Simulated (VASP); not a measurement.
# BiSbTe2S (P4/mmm) in VASP: relaxation of cell and atoms with PBE

Aim: the relaxation of cell and atoms of BiSbTe2S with PBE.

All numbers are computed with VASP 6.6.1; they aren't measurements. Logs are shortened: lines on timing, memory, paths and dates and some standing lists are left out, and cuts for length are marked.

## Step 1: The cell of the first run

It takes space group P4/mmm (No. 123, tetragonal). Conventional cell: a = 4.367 Å, b = 4.367 Å, c = 10.901 Å, α = 90.00°, β = 90.00°, γ = 90.00°. Sb (site symmetry 4/mmm) has 4 Bi at 3.09 Å within 4.1 Å. Bi (site symmetry 4/mmm) has 2 Te at 3.06 Å and 4 Sb at 3.09 Å within 4.0 Å. Within 3.2 Å of Te (site symmetry 4mm) lie 1 S at 2.39 Å and 1 Bi at 3.06 Å. S (site symmetry 4/mmm) has 2 Te at 2.39 Å within 3.2 Å.

The cell was generated, and may not be a known phase.

## Step 2: Relaxation of cell and atoms, PBE

Input file INCAR:

```
  ALGO = Normal
  EDIFF = 1E-6
  EDIFFG = -0.01
  ENCUT = 600
  GGA = PE
  IBRION = 2
  ISIF = 3
  ISMEAR = 0
  LASPH = T
  LCHARG = F
  LREAL = F
  LWAVE = F
  NELM = 100
  NSW = 100
  PREC = Accurate
  SIGMA = 0.1
```

Input file KPOINTS:

```
k-points
0
Gamma
  8 8 4
```

Input file POSCAR:

```
BiSbTe2S
1.0
    4.3668936577      0.0000000000      0.0000000000
    0.0000000000      4.3668936577      0.0000000000
    0.0000000000      0.0000000000     10.9005845208
Sb Bi Te S
1 1 2 1
Direct
    0.0000000000      0.0000000000      0.5000000000
    0.5000000000      0.5000000000      0.5000000000
    0.5000000000      0.5000000000      0.2193465943
    0.5000000000      0.5000000000      0.7806534057
    0.5000000000      0.5000000000      0.0000000000
```

Potentials or basis: VASP PAW PBE potentials, release 64 (Sb, Bi_d, Te, S).

Run with:

```
> cat potpaw_PBE.64/Sb/POTCAR potpaw_PBE.64/Bi_d/POTCAR potpaw_PBE.64/Te/POTCAR potpaw_PBE.64/S/POTCAR > POTCAR
> mpirun -np 1 vasp_std > vasp.out
```

OUTCAR:

```text
EDIFF = 1E-6
   EDIFFG = -0.01
   ENCUT = 600
   GGA = PE
   IBRION = 2
   ISIF = 3
   ISMEAR = 0
   LASPH = T
   LREAL = F
   NELM = 100
   NSW = 100
   PREC = Accurate

 ion  position               nearest neighbor table
   1  0.000  0.000  0.500-   2 3.09   2 3.09   2 3.09   2 3.09
   2  0.500  0.500  0.500-   3 3.06   4 3.06   1 3.09   1 3.09   1 3.09   1 3.09
   3  0.500  0.500  0.219-   5 2.39   2 3.06
   4  0.500  0.500  0.781-   5 2.39   2 3.06
   5  0.500  0.500  0.000-   3 2.39   4 2.39

  LATTYP: Found a simple tetragonal cell.
 ALAT       =     4.3668936577
 C/A-ratio  =     2.4961873073

  Lattice vectors:

 A1 = (   4.3668936577,   0.0000000000,   0.0000000000)
 A2 = (   0.0000000000,   4.3668936577,   0.0000000000)
 A3 = (   0.0000000000,   0.0000000000,  10.9005845208)

Analysis of symmetry for initial positions (statically):
=====================================================================
 Subroutine PRICEL returns:
 Original cell was already a primitive cell.

 Routine SETGRP: Setting up the symmetry group for a
 simple tetragonal supercell.

 Subroutine GETGRP returns: Found 16 space group operations
 (whereof 16 operations were pure point group operations)
 out of a pool of 16 trial point group operations.

The static configuration has the point symmetry D_4h.

Analysis of symmetry for dynamics (positions and initial velocities):
=====================================================================
 Subroutine PRICEL returns:
 Original cell was already a primitive cell.

 Routine SETGRP: Setting up the symmetry group for a
 simple tetragonal supercell.

 Subroutine GETGRP returns: Found 16 space group operations
 (whereof 16 operations were pure point group operations)
 out of a pool of 16 trial point group operations.

The dynamic configuration has the point symmetry D_4h.

 Subroutine INISYM returns: Found 16 space group operations
 (whereof 16 operations are pure point group operations),
 and found     1 'primitive' translations

----------------------------------------------------------------------------------------

                                     Primitive cell

  volume of cell :     207.8715

  direct lattice vectors                    reciprocal lattice vectors
     4.366893658  0.000000000  0.000000000     0.228995730  0.000000000  0.000000000
     0.000000000  4.366893658  0.000000000     0.000000000  0.228995730  0.000000000
     0.000000000  0.000000000 10.900584521     0.000000000  0.000000000  0.091738200

  length of vectors
     4.366893658  4.366893658 10.900584521     0.228995730  0.228995730  0.091738200

  position of ions in fractional coordinates (direct lattice)
     0.000000000  0.000000000  0.500000000
     0.500000000  0.500000000  0.500000000
     0.500000000  0.500000000  0.219346594
     0.500000000  0.500000000  0.780653406
     0.500000000  0.500000000  0.000000000

  ion indices of the primitive-cell ions
   primitive index   ion index
                 1           1
                 2           2
                 3           3
                 4           4
                 5           5

----------------------------------------------------------------------------------------

 KPOINTS: k-points

Automatic generation of k-mesh.
 Grid dimensions read from file:
 generate k-points for:    8    8    4

 Generating k-lattice:

  Cartesian coordinates                     Fractional coordinates (reciprocal lattice)
     0.028624466  0.000000000  0.000000000     0.125000000  0.000000000  0.000000000
     0.000000000  0.028624466  0.000000000     0.000000000  0.125000000  0.000000000
     0.000000000  0.000000000  0.022934550     0.000000000  0.000000000  0.250000000

  Length of vectors
     0.028624466  0.028624466  0.022934550

  Shift w.r.t. Gamma in fractional coordinates (k-lattice)
     0.000000000  0.000000000  0.000000000

 Subroutine IBZKPT returns following result:
 ===========================================

 Found     45 irreducible k-points:

 Following reciprocal coordinates:
            Coordinates               Weight
  0.000000  0.000000  0.000000      1.000000
  0.125000  0.000000  0.000000      4.000000
  0.250000  0.000000  0.000000      4.000000
  0.375000  0.000000  0.000000      4.000000
  0.500000  0.000000  0.000000      2.000000
  0.125000  0.125000  0.000000      4.000000
[... 16 lines left out ...]
  0.375000  0.125000  0.250000     16.000000
  0.500000  0.125000  0.250000      8.000000
 [... further k-points ...]
   k-points           NKPTS =     45   k-points in BZ     NKDIM =     45   number of bands    NBANDS=     23
   number of dos      NEDOS =    301   number of ions     NIONS =      5
   total plane-waves  NPLWV = 116640
   dimension x,y,z NGX =    36 NGY =   36 NGZ =   90
   dimension x,y,z NGXF=    72 NGYF=   72 NGZF=  180
   ions per type =               1   1   2   1
   NGX,Y,Z   is equivalent  to a cutoff of  13.71, 13.71, 13.73 a.u.
   NGXF,Y,Z  is equivalent  to a cutoff of  27.41, 27.41, 27.45 a.u.
 SYSTEM =  unknown system
   PREC   = accura    normal or accurate (medium, high low for compatibility)
   ISTART =      0    job   : 0-new  1-cont  2-samecut
   ICHARG =      2    charge: 1-file 2-atom 10-const
   ISPIN  =      1    spin polarized calculation?
   LNONCOLLINEAR =      F non collinear calculations
   LSORBIT =      F    spin-orbit coupling
   LASPH  =      T    aspherical Exc in radial PAW
   ENCUT  =  600.0 eV  44.10 Ry    6.64 a.u.   8.72  8.72 21.77*2*pi/ulx,y,z
   NELM   =    100;   NELMIN=  2; NELMDL= -5     # of ELM steps
   EDIFF  = 0.1E-05   stopping-criterion for ELM
   LREAL  =      F    real-space projection
   EDIFFG = -.1E-01   stopping-criterion for IOM
   NSW    =    100    number of steps for IOM
   IBRION =      2    ionic relax: 0-MD 1-quasi-New 2-CG
   NFREE  =      1    steps in history (QN), initial steepest desc. (CG)
   ISIF   =      3    stress and relaxation
   ISYM   =      2    0-nonsym 1-usesym 2-fastsym
   POTIM  = 0.5000    time-step for ionic-motion
   TEBEG  =    0.0;   TEEND  =   0.0 temperature during run
   PSTRESS=    0.0 pullay stress
   NELECT =      38.0000    total number of electrons
   NUPDOWN=      -1.0000    fix difference up-down
   EMIN   =  10.00;   EMAX   =-10.00  energy-range for DOS
   EFERMI =   0.00;   METHOD = LEGACY
   ISMEAR =     0;   SIGMA  =   0.10  broadening in eV -4-tet -1-fermi 0-gaus
   EFERMI_NEDOS =   21; number of points for ismear=-14 and -15
   IALGO  =     38    algorithm
   IMIX   =      4    mixing-type and parameters
     AMIX     =   0.40;   BMIX     =  1.00
     AMIX_MAG =   1.60;   BMIX_MAG =  1.00
  volume/ion in A,a.u.               =      41.57       280.56
  Fermi-wavevector in a.u.,A,eV,Ry     =   0.929118  1.755779 11.745377  0.863261
  Thomas-Fermi vector in A             =   2.055367
   LORBIT       =      0    0 simple, 1 ext, 2 COOP (PROOUT), +10 PAW based schemes
   GGA     = PE    functional components
   LHFCALC =     F    Hartree Fock is set to
   AEXX    =    0.0000 exact exchange contribution
   IVDW    =     0    specifies the selected vdW correction
   LEPSILON=     F    determine dielectric tensor
   LRPA    =     F    only Hartree local field effects (RPA)
 conjugate gradient relaxation of ions
 non-spin polarized calculation
 Gauss-broadening in eV      SIGMA  =   0.10
  energy-cutoff  :      600.00
  volume of cell :      207.87
 maximum number of plane-waves:      6988
 NGX is ok and might be reduce to    36

--------------------------------------- Ionic step        1  -------------------------------------------

 number of electron      37.9999998 magnetization

 Free energy of the ion-electron system (eV)
  ---------------------------------------------------
  ext. energy  EPLUGINS =         0.00000000
  ---------------------------------------------------
  free energy    TOTEN  =       -15.79865922 eV

  energy without entropy =      -15.77505637  energy(sigma->0) =      -15.78685780

------------------------ aborting loop because EDIFF is reached ----------------------------------------

  FORCE on cell =-STRESS in cart. coord.  units (eV):
  Direction    XX          YY          ZZ          XY          YZ          ZX
  --------------------------------------------------------------------------------------
  -------------------------------------------------------------------------------------
  Total        0.0496471      0.0496471      0.6985309      0.0000000      0.0000000      0.0000000
  in kB        0.3826568      0.3826568      5.3839518      0.0000000      0.0000000      0.0000000
  external PRESSURE =       2.0497552 kB  Pullay stress =       0.0000000 kB
[... 102 lines left out ...]
  energy  without entropy=      -15.7756026573  energy(sigma->0) =      -15.78773196

--------------------------------------- Ionic step        4  -------------------------------------------

 number of electron      37.9999997 magnetization

 Free energy of the ion-electron system (eV)
  ---------------------------------------------------
  ext. energy  EPLUGINS =         0.00000000
  ---------------------------------------------------
  free energy    TOTEN  =       -15.79986104 eV

  energy without entropy =      -15.77562897  energy(sigma->0) =      -15.78774500

 E-fermi :   2.7477     XC(G=0):  -7.7664

 val. band max:        2.7449627180   @ k =   0.2500   0.1250   0.2500
 cond. band min:       2.7687891936   @ k =   0.5000   0.2500   0.5000
 fundamental gap:      0.0238264756
 Fermi energy:         2.7477075385

 k-point     1 :       0.0000    0.0000    0.0000
  band No.  band energies     occupation
      1     -20.1731      2.00000
      2     -20.1327      2.00000
      3     -20.1255      2.00000
      4     -20.1169      2.00000
      5     -20.1169      2.00000
      6     -10.9126      2.00000
[... 613 lines left out ...]
     22       4.6517      0.00000
     23       4.9560      0.00000

 [... further k-points ...]

------------------------ aborting loop because EDIFF is reached ----------------------------------------

  FORCE on cell =-STRESS in cart. coord.  units (eV):
  Direction    XX          YY          ZZ          XY          YZ          ZX
  --------------------------------------------------------------------------------------
  -------------------------------------------------------------------------------------
  Total        0.0248708      0.0248708      0.0206517      0.0000000     -0.0000000      0.0000000
  in kB        0.1910184      0.1910184      0.1586138      0.0000000     -0.0000000      0.0000000
  external PRESSURE =       0.1802168 kB  Pullay stress =       0.0000000 kB
[... 20 lines left out ...]
  FREE ENERGIE OF THE ION-ELECTRON SYSTEM (eV)
  ---------------------------------------------------
  free  energy   TOTEN  =       -15.7998610419 eV

  energy  without entropy=      -15.7756289675  energy(sigma->0) =      -15.78774500

 reached required accuracy - stopping structural energy minimisation
```

Wall time 5.5 min (1 thread of Intel Xeon 6975P-C (Granite Rapids), shared host); peak memory 0.56 GiB.

Results:

| Property | Result |
| --- | --- |
| Free energy | -15.7999 eV |
| Relaxed volume | 41.72 Å³/atom |
| Relaxed cell | a = 4.368 Å, b = 4.368 Å, c = 10.934 Å, α = 90.00°, β = 90.00°, γ = 90.00° |
| Space group after relaxing (to 0.1 Å) | P4/mmm (No. 123) |
| Energy gained by relaxing | 0.2 meV/atom |
| Ionic steps | 4 |
| Pressure after relaxing | 0.0 GPa |
| Largest force after relaxing | 0.009 eV/Å |
| Band gap on the k mesh | zero (bands 19 and 20 overlap by 0.81 eV) |

Forces in eV/Å, atoms in the order of the input:
```
Sb   0.000  0.000  0.000
Bi   0.000  0.000  0.000
Te   0.000  0.000 -0.009
Te   0.000  0.000  0.009
S    0.000  0.000  0.000
```

The path:
| step | energy change (eV) | largest force (eV/Å) | pressure (GPa) | volume (Å³) |
| --- | --- | --- | --- | --- |
| 1 | 0.0000 | 0.0575 | 0.20 | 207.87 |
| 2 | 0.0002 | 0.0834 | -0.19 | 209.47 |
| 3 | -0.0012 | 0.0117 | 0.00 | 208.63 |
| 4 | -0.0012 | 0.0094 | 0.02 | 208.61 |

Final structure:
```
Sb Bi Te S
1.0
     4.36785    0.00000    0.00000
     0.00000    4.36785    0.00000
     0.00000    0.00000   10.93427
Sb Bi Te S
1 1 2 1
Cartesian
  0.0000 0.0000 5.4671
  2.1839 2.1839 5.4671
  2.1839 2.1839 2.3997
  2.1839 2.1839 8.5346
  2.1839 2.1839 0.0000
```

Levels at points of the mesh, in eV from the Fermi level:
```csv
k point,band 15,band 16,band 17,band 18,band 19,band 20,band 21,band 22,band 23
"(0.00, 0.00, 0.00)",-2.12,-1.42,-0.51,-0.51,0.07,0.78,0.78,1.30,3.53
"(0.50, 0.00, 0.00)",-0.72,-0.40,-0.31,-0.09,-0.03,-0.03,0.00,0.47,0.81
"(0.50, 0.50, 0.00)",-3.01,-1.84,-1.84,-0.30,-0.22,-0.22,0.34,0.44,4.41
"(0.00, 0.00, 0.50)",-2.28,-2.28,-0.28,-0.28,0.29,0.58,0.58,3.54,3.61
"(0.50, 0.00, 0.50)",-2.05,-1.45,-0.84,-0.03,0.11,0.57,0.58,0.68,0.76
"(0.50, 0.50, 0.50)",-3.12,-2.11,-1.53,-1.53,-0.52,-0.52,-0.31,3.87,4.47
```

Caveat: spin-orbit coupling is left out, which moves the levels of the heavy elements.

The gap in the log of VASP goes by the Fermi energy; the results here count the filled bands.